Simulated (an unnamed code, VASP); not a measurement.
**Two plane-wave programs on Au**

```
Au
1.0
     1.41131   -2.55593    0.00000
     1.41131    2.55593    0.00000
     0.00000    0.00000    4.89317
Au
2
Direct
  0.66533 0.33467 0.25000
  0.33467 0.66533 0.75000
```

Alike in both runs: task single point; functional LDA; k mesh 16 × 16 × 10; occupations gaussian, width 0.1 eV; no spin polarisation.

```csv
,VASP,unnamed code
version,VASP 6.6.1,unnamed code
potentials or method,"VASP PAW LDA potentials, release 64 (Au)","scalar-relativistic, plane waves, PAW"
plane-wave cutoff (eV),520,420
valence electrons in the cell,22,38
```

VASP gave:

| Quantity | Value |
| --- | --- |
| gap on the k mesh at the Fermi level (eV) | none |
| pressure (GPa) | -9.3 |
| traceless stress, the component that is largest in VASP (GPa) | 0.76 |

Estimate the unnamed code's values.

gap on the k mesh at the Fermi level (eV): none; pressure (GPa): -9.7; traceless stress, the component that is largest in VASP (GPa): 0.66.

LDA's correlation is that of Perdew and Zunger in VASP and of Perdew and Wang (1992) in the unnamed code. A gap of «none» marks a metal or a gap that the smearing closes. VASP's potentials hold 22 valence electrons a cell and the unnamed code's 38, so a difference there can come from the potentials and not from the codes.

Neither program's run includes spin-orbit coupling.
